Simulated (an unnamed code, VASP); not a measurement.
# IrF in VASP and in the unnamed code

```
CELL_PARAMETERS angstrom
3.01566 0.00000 0.00000
0.00000 3.01566 0.00000
0.00000 0.00000 5.47110
ATOMIC_POSITIONS crystal
Ir 0.00000 0.50000 0.37143
Ir 0.50000 0.00000 0.62857
F 0.00000 0.50000 0.85158
F 0.50000 0.00000 0.14842
```

Change from the starting cell: species swapped into the HfAu type (P4/nmm, No. 129).

Alike in both runs: task relaxation of cell and atoms; functional PBE; k mesh 6 × 6 × 4; occupations gaussian, width 0.1 eV; collinear spin.

|  | VASP | unnamed code |
| --- | --- | --- |
| version | VASP 6.6.1 | unnamed code |
| potentials or method | VASP PAW PBE potentials, release 64 (Ir_sv_GW, F) | scalar-relativistic, plane waves, PAW |
| plane-wave cutoff (eV) | 700 | 420 |
| valence electrons in the cell | 48 | 48 |

The unnamed code gave:

* gap on the k mesh at the Fermi level, each at its own relaxed structure (eV): none
* net moment per atom (μB): 0.00
* relaxed volume (Å³/atom): 14.57
* relaxed length of the cell vector where the two differ most in proportion (Å): 7.104

Q: What did VASP give for the same quantities?

A: gap on the k mesh at the Fermi level, each at its own relaxed structure (eV): none; net moment per atom (μB): 0.00; relaxed volume (Å³/atom): 13.74; relaxed length of the cell vector where the two differ most in proportion (Å): 6.686.

A gap of «none» marks a metal or a gap that the smearing closes. One of these differences is far larger than is usual between the two programs; its cause wasn't traced. The unnamed code's warnings: seeded moment not kept.

Neither program's run includes spin-orbit coupling.

Cost of the runs:

- unnamed code: 106 s of wall time on 1 thread of an Arm Neoverse V2, started by `dft run input.yaml --threads 1 --pin off --max-ram 2560MiB --backend cpu --events-out ev --progress --plain --runs-dir out`.

Each time is that of a single run on a host shared with other jobs, which can slow it. The unnamed code's time covers its whole relaxation, of 18 steps. The unnamed code was a development build.
